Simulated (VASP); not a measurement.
# BaF2 (P1) in VASP: single point with PBEsol

Aim: the single point of BaF2 with PBEsol.

All numbers are computed with VASP 6.6.1; they aren't measurements. Logs are shortened: lines on timing, memory, paths and dates and some standing lists are left out, and cuts for length are marked.

### 1 The cell of the first run

The typed cell holds 3 atoms: a = 4.384 Å, b = 4.384 Å, c = 4.384 Å, α = 60.00°, β = 60.00°, γ = 60.00°.

### 2 Single point, PBEsol

The input, INCAR:

```
PREC     = Accurate       # precision mode
ENCUT    = 520            # plane-wave cutoff, eV
EDIFF    = 1E-6           # SCF threshold, eV
ISMEAR   = -1             # smearing method
SIGMA    = 0.08           # smearing width, eV
LREAL    = F              # projectors in reciprocal space
LASPH    = T              # aspherical terms in the spheres
NELM     = 120            # most SCF steps
ALGO     = Normal         # electronic algorithm
ISIF     = 2              # what is computed and relaxed
LWAVE    = F              # write WAVECAR
LCHARG   = F              # write CHGCAR
GGA      = PS             # functional
NBANDS   = 19             # bands
GGA_COMPAT= F
```

The input, KPOINTS:

```
Automatic mesh
0
Gamma
  5 5 5
```

The input, POSCAR:

```
BaF2
1.0
    0.0000000000      3.1000500000      3.1000500000
    3.1000500000      0.0000000000      3.1000500000
    3.1000500000      3.1000500000      0.0000000000
Ba F
1 2
Direct
   -0.0024888308     -0.0054042677      0.0000679021
    0.2042955759      0.2355370075      0.2788888889
    0.7284606700      0.7475526201      0.7841023532
```

Potentials or basis: VASP PAW PBE potentials, release 64 (Ba_sv, F).

The run is started by

```sh
cat potpaw_PBE.64/Ba_sv/POTCAR potpaw_PBE.64/F/POTCAR > POTCAR
mpirun -np 1 vasp_std > vasp.out
```

OUTCAR:

```text
PREC = Accurate
   ENCUT = 520
   EDIFF = 1E-6
   ISMEAR = -1
   LREAL = F
   LASPH = T
   NELM = 120
   ISIF = 2
   GGA = PS

 ion  position               nearest neighbor table
   1  0.998  0.995  0.000-   2 2.59   2 2.61   3 2.62   3 2.62   3 2.70   2 2.72   3 2.81   2 2.84

   2  0.204  0.236  0.279-   1 2.59   1 2.61   1 2.72   1 2.84
   3  0.728  0.748  0.784-   1 2.62   1 2.62   1 2.70   1 2.81

  LATTYP: Found a face centered cubic cell.
 ALAT       =     6.2001000000

  Lattice vectors:

 A1 = (   0.0000000000,   3.1000500000,   3.1000500000)
 A2 = (   3.1000500000,   0.0000000000,   3.1000500000)
 A3 = (   3.1000500000,   3.1000500000,   0.0000000000)

Analysis of symmetry for initial positions (statically):
=====================================================================
 Subroutine PRICEL returns:
 Original cell was already a primitive cell.

 Routine SETGRP: Setting up the symmetry group for a
 face centered cubic supercell.

 Subroutine GETGRP returns: Found  1 space group operations
 (whereof  1 operations were pure point group operations)
 out of a pool of 48 trial point group operations.

The static configuration has the point symmetry C_1 .

Analysis of symmetry for dynamics (positions and initial velocities):
=====================================================================
 Subroutine PRICEL returns:
 Original cell was already a primitive cell.

 Routine SETGRP: Setting up the symmetry group for a
 face centered cubic supercell.

 Subroutine GETGRP returns: Found  1 space group operations
 (whereof  1 operations were pure point group operations)
 out of a pool of 48 trial point group operations.

The dynamic configuration has the point symmetry C_1 .

 Subroutine INISYM returns: Found  1 space group operations
 (whereof  1 operations are pure point group operations),
 and found     1 'primitive' translations

----------------------------------------------------------------------------------------

                                     Primitive cell

  volume of cell :      59.5849

  direct lattice vectors                    reciprocal lattice vectors
     0.000000000  3.100050000  3.100050000    -0.161287721  0.161287721  0.161287721
     3.100050000  0.000000000  3.100050000     0.161287721 -0.161287721  0.161287721
     3.100050000  3.100050000  0.000000000     0.161287721  0.161287721 -0.161287721

  length of vectors
[... 82 lines left out ...]
   ENCUT  =  520.0 eV  38.22 Ry    6.18 a.u.   8.15  8.15  8.15*2*pi/ulx,y,z
   NELM   =    120;   NELMIN=  2; NELMDL= -5     # of ELM steps
   EDIFF  = 0.1E-05   stopping-criterion for ELM
   LREAL  =      F    real-space projection
   EDIFFG = 0.1E-04   stopping-criterion for IOM
   NSW    =      0    number of steps for IOM
   IBRION =     -1    ionic relax: 0-MD 1-quasi-New 2-CG
   NFREE  =      0    steps in history (QN), initial steepest desc. (CG)
   ISIF   =      2    stress and relaxation
   ISYM   =      2    0-nonsym 1-usesym 2-fastsym
   POTIM  = 0.5000    time-step for ionic-motion
   TEBEG  =    0.0;   TEEND  =   0.0 temperature during run
   PSTRESS=    0.0 pullay stress
   NELECT =      24.0000    total number of electrons
   NUPDOWN=      -1.0000    fix difference up-down
   EMIN   =  10.00;   EMAX   =-10.00  energy-range for DOS
   EFERMI =   0.00;   METHOD = LEGACY
   ISMEAR =    -1;   SIGMA  =   0.08  broadening in eV -4-tet -1-fermi 0-gaus
   EFERMI_NEDOS =   21; number of points for ismear=-14 and -15
   IALGO  =     38    algorithm
   IMIX   =      4    mixing-type and parameters
     AMIX     =   0.40;   BMIX     =  1.00
     AMIX_MAG =   1.60;   BMIX_MAG =  1.00
  volume/ion in A,a.u.               =      19.86       134.03
  Fermi-wavevector in a.u.,A,eV,Ry     =   1.209019  2.284715 19.888011  1.461728
  Thomas-Fermi vector in A             =   2.344609
   LORBIT       =      0    0 simple, 1 ext, 2 COOP (PROOUT), +10 PAW based schemes
   GGA     = PS    functional components
   LHFCALC =     F    Hartree Fock is set to
   AEXX    =    0.0000 exact exchange contribution
   IVDW    =     0    specifies the selected vdW correction
   LEPSILON=     F    determine dielectric tensor
   LRPA    =     F    only Hartree local field effects (RPA)
 non-spin polarized calculation
  energy-cutoff  :      520.00
  volume of cell :       59.58
 maximum number of plane-waves:      1639
 NGX is ok and might be reduce to    36
   NGX = 17   NGY = 17   NGZ = 17

 number of electron      23.9999999 magnetization

 Free energy of the ion-electron system (eV)
  ---------------------------------------------------
  ext. energy  EPLUGINS =         0.00000000
  ---------------------------------------------------
  free energy    TOTEN  =       -17.58698760 eV

  energy without entropy =      -17.58698760  energy(sigma->0) =      -17.58698760

 E-fermi :  -0.2819     XC(G=0):  -8.9070

 val. band max:       -2.1801481333   @ k =   0.2000   0.0000  -0.2000
 cond. band min:       4.4085408516   @ k =   0.0000   0.0000   0.0000
 fundamental gap:      6.5886889849
 Fermi energy:        -0.2818505981

 k-point     1 :       0.0000    0.0000    0.0000
  band No.  band energies     occupation
      1     -25.2646      2.00000
      2     -21.0086      2.00000
      3     -20.9558      2.00000
      4     -10.1270      2.00000
      5     -10.0893      2.00000
      6     -10.0817      2.00000
[... 505 lines left out ...]
      6     -10.0622      2.00000
[... 11 lines left out ...]
     18       9.6983      0.00000
     19      11.7900      0.00000

 [... further k-points ...]

------------------------ aborting loop because EDIFF is reached ----------------------------------------

  FORCE on cell =-STRESS in cart. coord.  units (eV):
  Direction    XX          YY          ZZ          XY          YZ          ZX
  --------------------------------------------------------------------------------------
  -------------------------------------------------------------------------------------
  Total       -0.0342209      0.0119355     -0.0388902      0.3335434      0.1655982      0.1308238
  in kB       -0.9201665      0.3209340     -1.0457181      8.9686444      4.4527681      3.5177202
  external PRESSURE =      -0.5483169 kB  Pullay stress =       0.0000000 kB

 VOLUME and BASIS-vectors are now :
 -----------------------------------------------------------------------------
  energy-cutoff  :      520.00
  volume of cell :       59.58
      direct lattice vectors                 reciprocal lattice vectors
     0.000000000  3.100050000  3.100050000    -0.161287721  0.161287721  0.161287721
     3.100050000  0.000000000  3.100050000     0.161287721 -0.161287721  0.161287721
     3.100050000  3.100050000  0.000000000     0.161287721  0.161287721 -0.161287721

 POSITION                                       TOTAL-FORCE (eV/Angst)
 -----------------------------------------------------------------------------------
      3.08351      3.09254      6.17563         0.262065      0.029732     -0.334535
      1.59475      1.49790      1.36350        -0.002923      0.125732      0.410536
      4.74821      4.68902      4.57571        -0.259142     -0.155465     -0.076001
 -----------------------------------------------------------------------------------
    total drift:                                0.000293     -0.000082      0.000455

  FREE ENERGIE OF THE ION-ELECTRON SYSTEM (eV)
  ---------------------------------------------------
  free  energy   TOTEN  =       -17.5869876018 eV

  energy  without entropy=      -17.5869876017  energy(sigma->0) =      -17.58698760
```

stdout:

```text
POSCAR found type information on POSCAR BaF
 POSCAR found :  2 types and       3 ions
 scaLAPACK will be used
 -----------------------------------------------------------------------------
|                                                                             |
|                                                                             |
|     You enforced a specific xc type in the INCAR file but a different       |
|     I HOPE YOU KNOW WHAT YOU ARE DOING!                                     |
|                                                                             |
 -----------------------------------------------------------------------------

 LDA part: xc-table for (Slater+PW92), standard interpolation
 POSCAR, INCAR and KPOINTS ok, starting setup
 FFT: planning ... GRIDC
 FFT: planning ... GRID_SOFT
 FFT: planning ... GRID
 WAVECAR not read
 entering main loop
```

Wall time 26 s (1 thread of Intel Xeon 6975P-C (Granite Rapids), shared host); peak memory 0.24 GiB.

What came out:

* Free energy: -17.5870 eV
* Pressure: -0.1 GPa
* Largest force: 0.429 eV/Å
* Band gap on the k mesh: 6.59 eV (least direct gap 6.60 eV)

Forces on the atoms (eV/Å):
```
Ba   0.262  0.030 -0.335
F   -0.003  0.126  0.411
F   -0.259 -0.155 -0.076
```

Caveat: the PAW data sets were made with another functional, which shifts forces and pressure a little; spin-orbit coupling is left out, which moves the levels of the heavy elements.
